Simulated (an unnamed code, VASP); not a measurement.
## Two plane-wave programs on Ir3O2

File INCAR:

```
PREC     = Accurate       # precision mode
ENCUT    = 700            # plane-wave cutoff, eV
EDIFF    = 1E-7           # SCF threshold, eV
ISMEAR   = 0              # smearing method
SIGMA    = 0.1            # smearing width, eV
LREAL    = False          # projectors in reciprocal space
LASPH    = True           # aspherical terms in the spheres
NELM     = 120            # most SCF steps
ALGO     = Normal         # electronic algorithm
ISIF     = 3              # what is computed and relaxed
LWAVE    = False          # write WAVECAR
LCHARG   = False          # write CHGCAR
GGA      = PE             # functional
IBRION   = 2              # ionic algorithm
NSW      = 90             # ionic steps
EDIFFG   = -0.04          # ionic threshold
GGA_COMPAT= False        
NELMIN   = 4
```

The input KPOINTS:

```
Automatic mesh
0
Gamma
  6 6 4
```

The input POSCAR:

```
Ir3O2
1.0
    3.4244365392      0.0000000000      0.0000000000
   -1.7122182696      2.9656490366      0.0000000000
    0.0000000000      0.0000000000      5.3278670014
Ir O
3 2
Direct
    0.0000000000      0.0000000000      0.0000000000
    0.3333333333      0.6666666667      0.6450000000
    0.6666666667      0.3333333333      0.3550000000
    0.3333333333      0.6666666667      0.2450000000
    0.6666666667      0.3333333333      0.7550000000
```

Input for the unnamed code:

```yaml
crystal:
  lattice:
    - [3.4244365392, 0.0, 0.0]
    - [-1.7122182696, 2.9656490366, 0.0]
    - [0.0, 0.0, 5.3278670014]
  atoms:
    - { symbol: Ir, position: [0.0, 0.0, 0.0] }
    - { symbol: Ir, position: [0.3333333333, 0.6666666667, 0.645] }
    - { symbol: Ir, position: [0.6666666667, 0.3333333333, 0.355] }
    - { symbol: O, position: [0.3333333333, 0.6666666667, 0.245] }
    - { symbol: O, position: [0.6666666667, 0.3333333333, 0.755] }
basis:
  ecutwfc: 420
kpoints:
  mp_grid: { grid: [6, 6, 4] }
hamiltonian:
  xc: pbe
scf:
  occupations: { method: gaussian, width: 0.1 }
  lower_state_search: "off"
output:
  forces: true
  stress: true
  eigenvalues: true
relax:
  adjacent_minimum: "off"
  f_tol: 0.04
  max_steps: 70
  cell: { stress_tol: 0.4 }
```

Alike in both runs: task relaxation of cell and atoms; functional PBE; k mesh 6 × 6 × 4; occupations gaussian, width 0.1 eV; no spin polarisation.

```csv
,VASP,unnamed code
version,VASP 6.6.1,unnamed code
potentials or method,"VASP PAW PBE potentials, release 64 (Ir_sv_GW, O)","scalar-relativistic, plane waves, PAW"
plane-wave cutoff (eV),700,420
valence electrons in the cell,63,63
```

The unnamed code gave:

| Item | Value |
| --- | --- |
| gap on the k mesh at the Fermi level, each at its own relaxed structure (eV) | none |
| relaxed volume (Å³/atom) | 13.11 |
| relaxed length of the cell vector where the two differ most in proportion (Å) | 5.635 |

Estimate VASP's values.

gap on the k mesh at the Fermi level, each at its own relaxed structure (eV): none; relaxed volume (Å³/atom): 13.18; relaxed length of the cell vector where the two differ most in proportion (Å): 6.763.

A gap of «none» marks a metal or a gap that the smearing closes. One of these differences is far larger than is usual between the two programs; its cause wasn't traced.

Neither program's run includes spin-orbit coupling. Noted on VASP's run: the volume moved by over 15 %.

Run times:

|  | unnamed code | VASP |
| --- | --- | --- |
| wall time | 61 s | not given |
| run on | 1 thread | 1 core |
| processor | AMD EPYC 7R43 (Zen 3) | Intel Xeon Platinum 8375C (Ice Lake) |
| launch command | `dft run input.yaml --threads 1 --pin off --max-ram 2560MiB --backend cpu --events-out ev --progress --plain --runs-dir out` | `mpirun -np 1 vasp_std > vasp.out` |

Each time is that of a single run on a shared host, so it is rough. The unnamed code's time covers its whole relaxation, of 15 steps. The unnamed code was a development build.
